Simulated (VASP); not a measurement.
# Pd (P6_3/mmc) in VASP: notebook

Pd is run at these levels: LDA; tasks: single point.

Program: VASP 6.6.1. These are calculated values, not measurements. Logs are shortened: lines on timing, memory, paths and dates and some standing lists are left out, and cuts for length are marked.

### Step 1. The cell of the first run

It takes space group P6_3/mmc (No. 194, hexagonal). The conventional cell has a = 2.578 Å, b = 2.578 Å, c = 4.345 Å, α = 90.00°, β = 90.00°, γ = 120.00°. Pd (site symmetry -6m2) has 12 Pd at 2.58 to 2.63 Å within 3.4 Å.

This isn't the form of Pd at room conditions, which is fcc.

### Step 2. Single point, LDA, collinear spin (12.51 Å³/atom)

Contents of INCAR:

```
PREC = Accurate ; ENCUT = 520
EDIFF = 1E-6 ; ISMEAR = -1
SIGMA = 0.05 ; LREAL = False
LASPH = True ; NELM = 150
ALGO = Normal ; ISIF = 2
LWAVE = False ; LCHARG = False
ISPIN = 2 ; MAGMOM = 0.5 -0.5
LORBIT = 11 ; LMAXMIX = 4
NBANDS = 21
```

Contents of KPOINTS:

```
Automatic mesh
0
Gamma
  15 15 8
```

Contents of POSCAR:

```
Pd
1.0
    2.5780448168      0.0000000000      0.0000000000
   -1.2890224084      2.2326523034      0.0000000000
    0.0000000000      0.0000000000      4.3451778542
Pd
2
Direct
    0.3333333333      0.6666666667      0.2500000000
    0.6666666667      0.3333333333      0.7500000000
```

Potentials or basis: VASP PAW LDA potentials, release 64 (Pd).

Command:

```console
$ cat potpaw_LDA.64/Pd/POTCAR > POTCAR
$ mpirun -np 1 vasp_std > vasp.out
```

OUTCAR:

```text
PREC = Accurate
   ENCUT = 520
   EDIFF = 1E-6
   ISMEAR = -1
   LREAL = False
   LASPH = True
   NELM = 150
   ISIF = 2
   ISPIN = 2
   LORBIT = 11

 ion  position               nearest neighbor table
   1  0.333  0.667  0.250-   2 2.63   2 2.63   2 2.63   2 2.63   2 2.63   2 2.63
   2  0.667  0.333  0.750-   1 2.63   1 2.63   1 2.63   1 2.63   1 2.63   1 2.63

  LATTYP: Found a hexagonal cell.
 ALAT       =     2.5780448168
 C/A-ratio  =     1.6854547391

  Lattice vectors:

 A1 = (   2.5780448168,   0.0000000000,   0.0000000000)
 A2 = (  -1.2890224084,   2.2326523034,   0.0000000000)
 A3 = (   0.0000000000,   0.0000000000,   4.3451778542)

Analysis of symmetry for initial positions (statically):
=====================================================================
 Subroutine PRICEL returns:
 Original cell was already a primitive cell.

 Routine SETGRP: Setting up the symmetry group for a
 hexagonal supercell.

 Subroutine GETGRP returns: Found 24 space group operations
 (whereof 12 operations were pure point group operations)
 out of a pool of 24 trial point group operations.

The static configuration has the point symmetry D_3d.
 The point group associated with its full space group is D_6h.

Analysis of symmetry for dynamics (positions and initial velocities):
=====================================================================
 Subroutine PRICEL returns:
 Original cell was already a primitive cell.

 Routine SETGRP: Setting up the symmetry group for a
 hexagonal supercell.

 Subroutine GETGRP returns: Found 24 space group operations
 (whereof 12 operations were pure point group operations)
 out of a pool of 24 trial point group operations.

The dynamic configuration has the point symmetry D_3d.
 The point group associated with its full space group is D_6h.

Analysis of structural, dynamic, and magnetic symmetry:
=====================================================================
 Subroutine PRICEL returns:
 Original cell was already a primitive cell.

 Routine SETGRP: Setting up the symmetry group for a
 hexagonal supercell.

 Subroutine GETGRP returns: Found 24 space group operations
 (whereof 12 operations were pure point group operations)
 out of a pool of 24 trial point group operations.

The overall configuration has the point symmetry D_3d.
 The point group associated with its full space group is D_6h.

 Subroutine INISYM returns: Found 24 space group operations
 (whereof 12 operations are pure point group operations),
 and found     1 'primitive' translations

----------------------------------------------------------------------------------------

                                     Primitive cell

  volume of cell :      25.0103

  direct lattice vectors                    reciprocal lattice vectors
     2.578044817  0.000000000  0.000000000     0.387890852  0.223948888  0.000000000
    -1.289022408  2.232652303  0.000000000     0.000000000  0.447897775  0.000000000
     0.000000000  0.000000000  4.345177854     0.000000000  0.000000000  0.230140177

  length of vectors
     2.578044817  2.578044817  4.345177854     0.447897775  0.447897775  0.230140177

  position of ions in fractional coordinates (direct lattice)
     0.333333333  0.666666667  0.250000000
     0.666666667  0.333333333  0.750000000

  ion indices of the primitive-cell ions
   primitive index   ion index
                 1           1
                 2           2

----------------------------------------------------------------------------------------

 KPOINTS: Automatic mesh

Automatic generation of k-mesh.
 Grid dimensions read from file:
 generate k-points for:   15   15    8

 Generating k-lattice:

  Cartesian coordinates                     Fractional coordinates (reciprocal lattice)
     0.025859390  0.014929926  0.000000000     0.066666667 -0.000000000  0.000000000
     0.000000000  0.029859852  0.000000000     0.000000000  0.066666667  0.000000000
     0.000000000  0.000000000  0.028767522     0.000000000  0.000000000  0.125000000

  Length of vectors
     0.029859852  0.029859852  0.028767522

  Shift w.r.t. Gamma in fractional coordinates (k-lattice)
     0.000000000  0.000000000  0.000000000

 Subroutine IBZKPT returns following result:
 ===========================================

 Found    135 irreducible k-points:

 Following reciprocal coordinates:
            Coordinates               Weight
  0.000000  0.000000  0.000000      1.000000
  0.066667 -0.000000  0.000000      6.000000
  0.133333 -0.000000  0.000000      6.000000
  0.200000 -0.000000  0.000000      6.000000
  0.266667 -0.000000  0.000000      6.000000
  0.333333 -0.000000  0.000000      6.000000
[... 16 lines left out ...]
  0.333333  0.200000  0.000000     12.000000
  0.400000  0.200000  0.000000      6.000000
 [... further k-points ...]
   k-points           NKPTS =    135   k-points in BZ     NKDIM =    135   number of bands    NBANDS=     21
   number of dos      NEDOS =    301   number of ions     NIONS =      2
   total plane-waves  NPLWV =  12800
   dimension x,y,z NGX =    20 NGY =   20 NGZ =   32
   dimension x,y,z NGXF=    40 NGYF=   40 NGZF=   64
   ions per type =               2
   NGX,Y,Z   is equivalent  to a cutoff of  12.90, 12.90, 12.24 a.u.
   NGXF,Y,Z  is equivalent  to a cutoff of  25.79, 25.79, 24.49 a.u.
 SYSTEM =  unknown system
   PREC   = accura    normal or accurate (medium, high low for compatibility)
   ISTART =      0    job   : 0-new  1-cont  2-samecut
   ICHARG =      2    charge: 1-file 2-atom 10-const
   ISPIN  =      2    spin polarized calculation?
   LNONCOLLINEAR =      F non collinear calculations
   LSORBIT =      F    spin-orbit coupling
   LASPH  =      T    aspherical Exc in radial PAW
   ENCUT  =  520.0 eV  38.22 Ry    6.18 a.u.   4.79  4.79  8.08*2*pi/ulx,y,z
   NELM   =    150;   NELMIN=  2; NELMDL= -5     # of ELM steps
   EDIFF  = 0.1E-05   stopping-criterion for ELM
   LREAL  =      F    real-space projection
[... 7 lines left out ...]
   TEBEG  =    0.0;   TEEND  =   0.0 temperature during run
   PSTRESS=    0.0 pullay stress
   NELECT =      20.0000    total number of electrons
   NUPDOWN=      -1.0000    fix difference up-down
   EMIN   =  10.00;   EMAX   =-10.00  energy-range for DOS
   EFERMI =   0.00;   METHOD = LEGACY
   ISMEAR =    -1;   SIGMA  =   0.05  broadening in eV -4-tet -1-fermi 0-gaus
   EFERMI_NEDOS =   21; number of points for ismear=-14 and -15
   IALGO  =     38    algorithm
   IMIX   =      4    mixing-type and parameters
     AMIX     =   0.40;   BMIX     =  1.00
     AMIX_MAG =   1.60;   BMIX_MAG =  1.00
  volume/ion in A,a.u.               =      12.51        84.39
  Fermi-wavevector in a.u.,A,eV,Ry     =   1.519539  2.871512 31.415827  2.308998
  Thomas-Fermi vector in A             =   2.628511
   LORBIT       =     11    0 simple, 1 ext, 2 COOP (PROOUT), +10 PAW based schemes
   GGA     = CA    functional components
   LHFCALC =     F    Hartree Fock is set to
   AEXX    =    0.0000 exact exchange contribution
   IVDW    =     0    specifies the selected vdW correction
   LEPSILON=     F    determine dielectric tensor
   LRPA    =     F    only Hartree local field effects (RPA)
 spin polarized calculation
  energy-cutoff  :      520.00
  volume of cell :       25.01
 maximum number of plane-waves:       701
 NGX is ok and might be reduce to    20

 number of electron      20.0000000 magnetization       0.0000000

 number of electron      20.0000000 magnetization      -0.0000000

 Free energy of the ion-electron system (eV)
  ---------------------------------------------------
  ext. energy  EPLUGINS =         0.00000000
  ---------------------------------------------------
  free energy    TOTEN  =       -12.54684334 eV

  energy without entropy =      -12.51394153  energy(sigma->0) =      -12.53039243

 E-fermi :  12.7276     XC(G=0): -14.5464

 val. band max:       12.7274823859   @ k =   0.2000   0.2000   0.3750
 cond. band min:      12.7348587286   @ k =   0.3333   0.1333   0.5000
 fundamental gap:      0.0073763427
 Fermi energy:        12.7276229522

 spin component 1

 k-point     1 :       0.0000    0.0000    0.0000
  band No.  band energies     occupation
      1       4.1074      1.00000
      2       5.8941      1.00000
      3       8.7278      1.00000
      4       9.0863      1.00000
      5       9.0863      1.00000
      6       9.5423      1.00000
[... 13 lines left out ...]
     20      38.1773      0.00000
     21      38.1774      0.00000
[... 529 lines left out ...]
 k-point    24 :       0.4000    0.2000    0.0000
  band No.  band energies     occupation
      1       6.6660      1.00000
      2       6.8788      1.00000
      3       7.3778      1.00000
      4       8.8504      1.00000
      5       9.0913      1.00000
      6       9.1626      1.00000
[... 13 lines left out ...]
     20      37.8719      0.00000
     21      37.9026      0.00000

 [... further k-points ...]

 spin component 2

 k-point     1 :       0.0000    0.0000    0.0000
  band No.  band energies     occupation
      1       4.1074      1.00000
      2       5.8941      1.00000
      3       8.7278      1.00000
      4       9.0863      1.00000
      5       9.0863      1.00000
      6       9.5423      1.00000
[... 13 lines left out ...]
     20      38.1773      0.00000
     21      38.1774      0.00000
[... 529 lines left out ...]
 k-point    24 :       0.4000    0.2000    0.0000
  band No.  band energies     occupation
      1       6.6660      1.00000
      2       6.8788      1.00000
      3       7.3778      1.00000
      4       8.8504      1.00000
      5       9.0913      1.00000
      6       9.1626      1.00000
[... 13 lines left out ...]
     20      37.8719      0.00000
     21      37.9026      0.00000

 [... further k-points ...]

------------------------ aborting loop because EDIFF is reached ----------------------------------------

  FORCE on cell =-STRESS in cart. coord.  units (eV):
  Direction    XX          YY          ZZ          XY          YZ          ZX
  --------------------------------------------------------------------------------------
  -------------------------------------------------------------------------------------
  Total        6.5302348      6.5302348      6.0975074      0.0000000      0.0000000      0.0000000
  in kB      418.3312079    418.3312078    390.6104000      0.0000000      0.0000000      0.0000000
  external PRESSURE =     409.0909386 kB  Pullay stress =       0.0000000 kB

 VOLUME and BASIS-vectors are now :
 -----------------------------------------------------------------------------
  energy-cutoff  :      520.00
  volume of cell :       25.01
      direct lattice vectors                 reciprocal lattice vectors
     2.578044817  0.000000000  0.000000000     0.387890852  0.223948888  0.000000000
    -1.289022408  2.232652303  0.000000000     0.000000000  0.447897775  0.000000000
     0.000000000  0.000000000  4.345177854     0.000000000  0.000000000  0.230140177

 POSITION                                       TOTAL-FORCE (eV/Angst)
 -----------------------------------------------------------------------------------
     -0.00000      1.48843      1.08629        -0.000000      0.000000      0.000000
      1.28902      0.74422      3.25888         0.000000     -0.000000      0.000000
 -----------------------------------------------------------------------------------
    total drift:                               -0.000000      0.000000     -0.000000

  FREE ENERGIE OF THE ION-ELECTRON SYSTEM (eV)
  ---------------------------------------------------
  free  energy   TOTEN  =       -12.5468433416 eV

  energy  without entropy=      -12.5139415275  energy(sigma->0) =      -12.53039243

 total charge

# of ion       s       p       d       tot
------------------------------------------
    1        0.583   0.682   8.609   9.874
    2        0.583   0.682   8.609   9.874
--------------------------------------------------
tot          1.167   1.365  17.217  19.749

 magnetization (x)

# of ion       s       p       d       tot
------------------------------------------
    1        0.000   0.000   0.000   0.000
    2       -0.000  -0.000  -0.000  -0.000
--------------------------------------------------
tot          0.000   0.000   0.000   0.000
```

Wall time 58 s (1 thread of Intel Xeon Platinum 8488C (Sapphire Rapids), shared host); peak memory 0.21 GiB.

What came out:

```
Free energy                                           : -12.5468 eV
Pressure                                              : 40.9 GPa
Band gap on the k mesh                                : zero (filled and empty bands overlap)
Net moment                                            : 0.00 μB per cell
Valence electrons inside the program's atomic spheres : Pd 9.87
```

Caveat: the cell stands under pressure.

[end of part 1 of 2]
